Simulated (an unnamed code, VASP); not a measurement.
**Al in VASP and in the unnamed code**

```
CELL_PARAMETERS angstrom
0.00000 1.96069 2.15676
1.96069 0.00000 2.15676
1.96069 1.96069 0.00000
ATOMIC_POSITIONS crystal
Al 0.00000 0.00000 0.00000
```

Alike in both runs: task single point; functional r2SCAN; k mesh 22 × 22 × 22; occupations gaussian, width 0.2 eV; no spin polarisation.

|  | VASP | unnamed code |
| --- | --- | --- |
| version | VASP 6.6.1 | unnamed code |
| potentials or method | VASP PAW PBE potentials, release 64 (Al) | scalar-relativistic, plane waves, PAW |
| plane-wave cutoff (eV) | 520 | 500 |
| valence electrons in the cell | 3 | 3 |

VASP gave:

```
gap on the k mesh at the Fermi level (eV)                     : none
pressure (GPa)                                                : -3.0
traceless stress, the component that is largest in VASP (GPa) : -4.28
```

Task: Estimate the unnamed code's values.

Result: gap on the k mesh at the Fermi level (eV): none; pressure (GPa): -2.7; traceless stress, the component that is largest in VASP (GPa): -4.29.

VASP's potentials were made for PBE, not for r2SCAN. A gap of «none» marks a metal or a gap that the smearing closes. With one functional, cell and mesh, what is left measures potentials, basis and numerics.

Time and hardware:

- unnamed code: 16 s of wall time on 1 thread of an Intel Xeon at 2.5 GHz (Skylake/Cascade Lake), started by `dft run input.yaml --threads 1 --pin off --max-ram 2560MiB --backend cpu --events-out ev --progress --plain --runs-dir out`.

Each time is that of a single run on a shared host, so it is rough. A run may also have computed things that aren't shown. The unnamed code was a development build.
